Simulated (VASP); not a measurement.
# Mg5NiTe6 (P-3m1) in VASP: single point with PBE

Aim: the single point of Mg5NiTe6 with PBE.

Program: VASP 6.6.1. These are calculated values, not measurements. Logs are shortened: lines on timing, memory, paths and dates and some standing lists are left out, and cuts for length are marked.

**1. The cell of the first run**

Symmetry: P-3m1, No. 164, trigonal system. The conventional cell has a = 4.210 Å, b = 4.210 Å, c = 19.924 Å, α = 90.00°, β = 90.00°, γ = 120.00°. Within 3.9 Å of Mg (site symmetry 3m) lie 6 Te at 2.98 Å and 2 Mg at 3.45 Å. Within 3.9 Å of Mg (site symmetry -3m) lie 6 Te at 2.98 Å and 2 Mg at 3.45 Å. Mg (site symmetry 3m) has 6 Te at 2.97 to 2.98 Å and 1 Ni at 3.06 Å and 1 Mg at 3.45 Å within 3.9 Å. Ni (site symmetry -3m) has 6 Te at 2.78 Å and 2 Mg at 3.06 Å within 3.7 Å. Te (site symmetry 3m) has 6 Mg at 2.98 Å within 3.9 Å. Te (site symmetry 3m) has 6 Mg at 2.98 Å within 3.9 Å. Te (site symmetry 3m) has 3 Ni at 2.78 Å and 3 Mg at 2.97 Å and 3 Te at 3.65 Å within 3.7 Å.

**2. Single point, PBE, collinear spin, ferromagnetic start**

Contents of INCAR:

```
SYSTEM = Mg5NiTe6
PREC = Accurate
ENCUT = 520
EDIFF = 1E-6
ISMEAR = 0
SIGMA = 0.1
LREAL = .False.
LASPH = .True.
NELM = 150
ALGO = Normal
ISIF = 2
LWAVE = .False.
LCHARG = .True.
ISPIN = 2
MAGMOM = 0 0 0 0 0 2 0 0 0 0 0 0
LORBIT = 11
LMAXMIX = 4
GGA = PE
LELF = .True.
LVHAR = .True.
NBANDS = 44
```

Contents of KPOINTS:

```
Automatic mesh
0
Gamma
  6 6 1
  0 0 0
```

Contents of POSCAR:

```
Mg5NiTe6
1.0
    4.2101413434      0.0000000000      0.0000000000
   -2.1050706717      3.6460893569      0.0000000000
    0.0000000000      0.0000000000     19.9239930849
Mg Ni Te
5 1 6
Direct
    0.0000000000      0.0000000000      0.8267618698
    0.0000000000      0.0000000000      0.1732381302
    0.0000000000      0.0000000000      0.0000000000
    0.0000000000      0.0000000000      0.3463026118
    0.0000000000      0.0000000000      0.6536973882
    0.0000000000      0.0000000000      0.5000000000
    0.3333333333      0.6666666667      0.9134589675
    0.3333333333      0.6666666667      0.2596078005
    0.3333333333      0.6666666667      0.5681681632
    0.6666666667      0.3333333333      0.0865410325
    0.6666666667      0.3333333333      0.4318318368
    0.6666666667      0.3333333333      0.7403921995
```

Potentials or basis: VASP PAW PBE potentials, release 64 (Mg, Ni, Te).

Started as:

```bash
$ cat potpaw_PBE.64/Mg/POTCAR potpaw_PBE.64/Ni/POTCAR potpaw_PBE.64/Te/POTCAR > POTCAR
$ mpirun -np 1 vasp_std > vasp.out
```

OUTCAR:

```text
SYSTEM = Mg5NiTe6
   PREC = Accurate
   ENCUT = 520
   EDIFF = 1E-6
   ISMEAR = 0
   LREAL = .False.
   LASPH = .True.
   NELM = 150
   ISIF = 2
   ISPIN = 2
   LORBIT = 11
   GGA = PE

 ion  position               nearest neighbor table
   1  0.000  0.000  0.827-  12 2.98  12 2.98  12 2.98   7 2.98   7 2.98   7 2.98   5 3.45   3 3.45

   2  0.000  0.000  0.173-   8 2.98   8 2.98   8 2.98  10 2.98  10 2.98  10 2.98   4 3.45   3 3.45

   3  0.000  0.000  0.000-   7 2.98  10 2.98   7 2.98  10 2.98  10 2.98   7 2.98   1 3.45   2 3.45
[... 7 lines left out ...]
   7  0.333  0.667  0.913-   3 2.98   3 2.98   3 2.98   1 2.98   1 2.98   1 2.98
   8  0.333  0.667  0.260-   2 2.98   2 2.98   2 2.98   4 2.98   4 2.98   4 2.98
   9  0.333  0.667  0.568-   6 2.78   6 2.78   6 2.78   5 2.97   5 2.97   5 2.97  11 3.65  11 3.65
                            11 3.65
  10  0.667  0.333  0.087-   3 2.98   3 2.98   3 2.98   2 2.98   2 2.98   2 2.98
  11  0.667  0.333  0.432-   6 2.78   6 2.78   6 2.78   4 2.97   4 2.97   4 2.97   9 3.65   9 3.65
                             9 3.65
  12  0.667  0.333  0.740-   1 2.98   1 2.98   1 2.98   5 2.98   5 2.98   5 2.98

  LATTYP: Found a hexagonal cell.
 ALAT       =     4.2101413434
 C/A-ratio  =     4.7323810437

  Lattice vectors:

 A1 = (   4.2101413434,   0.0000000000,   0.0000000000)
 A2 = (  -2.1050706717,   3.6460893569,   0.0000000000)
 A3 = (   0.0000000000,   0.0000000000,  19.9239930849)

Analysis of symmetry for initial positions (statically):
=====================================================================
 Subroutine PRICEL returns:
 Original cell was already a primitive cell.

 Routine SETGRP: Setting up the symmetry group for a
 hexagonal supercell.

 Subroutine GETGRP returns: Found 12 space group operations
 (whereof 12 operations were pure point group operations)
 out of a pool of 24 trial point group operations.

The static configuration has the point symmetry D_3d.

Analysis of symmetry for dynamics (positions and initial velocities):
=====================================================================
 Subroutine PRICEL returns:
 Original cell was already a primitive cell.

 Routine SETGRP: Setting up the symmetry group for a
 hexagonal supercell.

 Subroutine GETGRP returns: Found 12 space group operations
 (whereof 12 operations were pure point group operations)
 out of a pool of 24 trial point group operations.

The dynamic configuration has the point symmetry D_3d.

Analysis of structural, dynamic, and magnetic symmetry:
=====================================================================
 Subroutine PRICEL returns:
 Original cell was already a primitive cell.

 Routine SETGRP: Setting up the symmetry group for a
 hexagonal supercell.

 Subroutine GETGRP returns: Found 12 space group operations
 (whereof 12 operations were pure point group operations)
 out of a pool of 24 trial point group operations.

The overall configuration has the point symmetry D_3d.

 Subroutine INISYM returns: Found 12 space group operations
 (whereof 12 operations are pure point group operations),
 and found     1 'primitive' translations

----------------------------------------------------------------------------------------

                                     Primitive cell

  volume of cell :     305.8443

  direct lattice vectors                    reciprocal lattice vectors
     4.210141343  0.000000000  0.000000000     0.237521717  0.137133227  0.000000000
    -2.105070672  3.646089357  0.000000000     0.000000000  0.274266454  0.000000000
     0.000000000  0.000000000 19.923993085     0.000000000  0.000000000  0.050190742

  length of vectors
     4.210141343  4.210141343 19.923993085     0.274266454  0.274266454  0.050190742

  position of ions in fractional coordinates (direct lattice)
     0.000000000  0.000000000  0.826761870
     0.000000000  0.000000000  0.173238130
     0.000000000  0.000000000  0.000000000
     0.000000000  0.000000000  0.346302612
     0.000000000  0.000000000  0.653697388
[... 71 lines left out ...]
   LNONCOLLINEAR =      F non collinear calculations
   LSORBIT =      F    spin-orbit coupling
   LASPH  =      T    aspherical Exc in radial PAW
   ENCUT  =  520.0 eV  38.22 Ry    6.18 a.u.   7.83  7.83 37.05*2*pi/ulx,y,z
   NELM   =    150;   NELMIN=  2; NELMDL= -5     # of ELM steps
   EDIFF  = 0.1E-05   stopping-criterion for ELM
   LREAL  =      F    real-space projection
   EDIFFG = 0.1E-04   stopping-criterion for IOM
   NSW    =      0    number of steps for IOM
   IBRION =     -1    ionic relax: 0-MD 1-quasi-New 2-CG
   NFREE  =      0    steps in history (QN), initial steepest desc. (CG)
   ISIF   =      2    stress and relaxation
   ISYM   =      2    0-nonsym 1-usesym 2-fastsym
   POTIM  = 0.5000    time-step for ionic-motion
   TEBEG  =    0.0;   TEEND  =   0.0 temperature during run
   PSTRESS=    0.0 pullay stress
   NELECT =      56.0000    total number of electrons
   NUPDOWN=      -1.0000    fix difference up-down
   EMIN   =  10.00;   EMAX   =-10.00  energy-range for DOS
   EFERMI =   0.00;   METHOD = LEGACY
   ISMEAR =     0;   SIGMA  =   0.10  broadening in eV -4-tet -1-fermi 0-gaus
   EFERMI_NEDOS =   21; number of points for ismear=-14 and -15
   IALGO  =     38    algorithm
   IMIX   =      4    mixing-type and parameters
     AMIX     =   0.40;   BMIX     =  1.00
     AMIX_MAG =   1.60;   BMIX_MAG =  1.00
  volume/ion in A,a.u.               =      25.49       171.99
  Fermi-wavevector in a.u.,A,eV,Ry     =   0.929617  1.756721 11.757988  0.864188
  Thomas-Fermi vector in A             =   2.055919
   LORBIT       =     11    0 simple, 1 ext, 2 COOP (PROOUT), +10 PAW based schemes
   GGA     = PE    functional components
   LHFCALC =     F    Hartree Fock is set to
   AEXX    =    0.0000 exact exchange contribution
   IVDW    =     0    specifies the selected vdW correction
   LEPSILON=     F    determine dielectric tensor
   LRPA    =     F    only Hartree local field effects (RPA)
 spin polarized calculation
 Gauss-broadening in eV      SIGMA  =   0.10
  energy-cutoff  :      520.00
  volume of cell :      305.84
 maximum number of plane-waves:      8277
 NGX is ok and might be reduce to    32
   NGX = 15   NGY = 15   NGZ = 75

 number of electron      55.9999997 magnetization       1.9380445

 Free energy of the ion-electron system (eV)
  ---------------------------------------------------
  ext. energy  EPLUGINS =         0.00000000
  ---------------------------------------------------
  free energy    TOTEN  =       -39.64617141 eV

  energy without entropy =      -39.63842128  energy(sigma->0) =      -39.64229634

 E-fermi :   5.4643     XC(G=0):  -9.2631

 val. band max:        5.3851319043   @ k =   0.0000   0.0000   0.0000
 cond. band min:       5.5378308190   @ k =   0.1667   0.0000   0.0000
 fundamental gap:      0.1526989148
 Fermi energy:         5.4643021619

 spin component 1

 k-point     1 :       0.0000    0.0000    0.0000
  band No.  band energies     occupation
      1      -6.9961      1.00000
      2      -6.4734      1.00000
      3      -6.3582      1.00000
      4      -5.8839      1.00000
      5      -5.7714      1.00000
      6      -5.3999      1.00000
[... 290 lines left out ...]
     39      10.5520      0.00000
     40      11.2731      0.00000
 Fermi energy:         5.4643021619

 spin component 2

 k-point     1 :       0.0000    0.0000    0.0000
  band No.  band energies     occupation
      1      -6.8220      1.00000
      2      -6.4509      1.00000
      3      -6.3101      1.00000
      4      -5.8525      1.00000
      5      -5.7012      1.00000
      6      -5.2632      1.00000
[... 290 lines left out ...]
     39      10.6641      0.00000
     40      11.3259      0.00000
 [bands above 40 left out]

------------------------ aborting loop because EDIFF is reached ----------------------------------------

  FORCE on cell =-STRESS in cart. coord.  units (eV):
  Direction    XX          YY          ZZ          XY          YZ          ZX
  --------------------------------------------------------------------------------------
  -------------------------------------------------------------------------------------
  Total       -0.0803967     -0.0803967     -0.0255802     -0.0000000      0.0000000      0.0000000
  in kB       -0.4211614     -0.4211614     -0.1340030     -0.0000000      0.0000000      0.0000000
  external PRESSURE =      -0.3254420 kB  Pullay stress =       0.0000000 kB

 VOLUME and BASIS-vectors are now :
 -----------------------------------------------------------------------------
  energy-cutoff  :      520.00
  volume of cell :      305.84
      direct lattice vectors                 reciprocal lattice vectors
     4.210141343  0.000000000  0.000000000     0.237521717  0.137133227  0.000000000
    -2.105070672  3.646089357  0.000000000     0.000000000  0.274266454  0.000000000
     0.000000000  0.000000000 19.923993085     0.000000000  0.000000000  0.050190742

 POSITION                                       TOTAL-FORCE (eV/Angst)
 -----------------------------------------------------------------------------------
      0.00000      0.00000     16.47240         0.000000      0.000000      0.004869
      0.00000      0.00000      3.45160         0.000000      0.000000     -0.004869
      0.00000      0.00000      0.00000         0.000000     -0.000000     -0.000000
      0.00000      0.00000      6.89973        -0.000000      0.000000     -0.006497
      0.00000      0.00000     13.02426        -0.000000     -0.000000      0.006497
      0.00000      0.00000      9.96200         0.000000     -0.000000     -0.000000
     -0.00000      2.43073     18.19975         0.000000      0.000000      0.000183
     -0.00000      2.43073      5.17242        -0.000000     -0.000000      0.007512
     -0.00000      2.43073     11.32018         0.000000     -0.000000      0.011430
      2.10507      1.21536      1.72424        -0.000000     -0.000000     -0.000183
      2.10507      1.21536      8.60381        -0.000000      0.000000     -0.011430
      2.10507      1.21536     14.75157        -0.000000     -0.000000     -0.007512
 -----------------------------------------------------------------------------------
    total drift:                               -0.000000      0.000000     -0.000000

  FREE ENERGIE OF THE ION-ELECTRON SYSTEM (eV)
  ---------------------------------------------------
  free  energy   TOTEN  =       -39.6461714092 eV

  energy  without entropy=      -39.6384212804  energy(sigma->0) =      -39.64229634

 total charge

# of ion       s       p       d       tot
------------------------------------------
    1        0.148   0.113   0.026   0.287
    2        0.148   0.113   0.026   0.287
    3        0.147   0.113   0.026   0.286
    4        0.150   0.116   0.027   0.293
    5        0.150   0.116   0.027   0.293
    6        0.341   0.321   8.321   8.983
    7        1.347   2.117   0.015   3.479
    8        1.349   2.111   0.016   3.477
    9        1.361   2.014   0.036   3.411
   10        1.347   2.117   0.015   3.479
   11        1.361   2.014   0.036   3.411
   12        1.349   2.111   0.016   3.477
--------------------------------------------------
tot          9.200  13.376   8.586  31.162

 magnetization (x)

# of ion       s       p       d       tot
------------------------------------------
    1        0.001   0.001   0.000   0.003
    2        0.001   0.001   0.000   0.003
    3        0.000   0.000   0.000   0.001
    4        0.005   0.006   0.002   0.013
    5        0.005   0.006   0.002   0.013
    6       -0.004  -0.007   1.025   1.014
    7        0.000   0.008   0.000   0.008
    8        0.002   0.025   0.001   0.028
    9        0.020   0.171   0.002   0.193
   10        0.000   0.008   0.000   0.008
   11        0.020   0.171   0.002   0.193
   12        0.002   0.025   0.001   0.028
--------------------------------------------------
tot          0.054   0.415   1.037   1.506
```

Wall time 11 min (1 thread of Intel Xeon 8259CL, shared host); peak memory 0.59 GiB.

What came out:

```yaml
Free_energy: -39.6462 eV
Pressure: 0.0 GPa
Largest_force: 0.011 eV/Å
Band_gap_on_the_k_mesh: 0.15 eV
Net_moment: 1.94 μB per cell
Site_moments: Mg +0.00, +0.01 (each value once); Ni +1.01; Te +0.01, +0.03, +0.19 (each value once) μB
Valence_electrons_inside_the_program's_atomic_spheres: Mg 0.29; Ni 8.98; Te 3.48, 3.41 (each value once)
```

Forces in eV/Å, atoms in the order of the input:
```
Mg   0.000  0.000  0.005
Mg   0.000  0.000 -0.005
Mg   0.000  0.000  0.000
Mg   0.000  0.000 -0.006
Mg   0.000  0.000  0.006
Ni   0.000  0.000  0.000
Te   0.000  0.000  0.000
Te   0.000  0.000  0.008
Te   0.000  0.000  0.011
Te   0.000  0.000  0.000
Te   0.000  0.000 -0.011
Te   0.000  0.000 -0.008
```

Caveat: semilocal functionals underestimate gaps, and a narrow one can read as zero; spin-orbit coupling is left out, which moves the levels of the heavy elements; a cell with one magnetic atom can't hold antiferromagnetic order, which such compounds often take. A k mesh can miss the band edges.
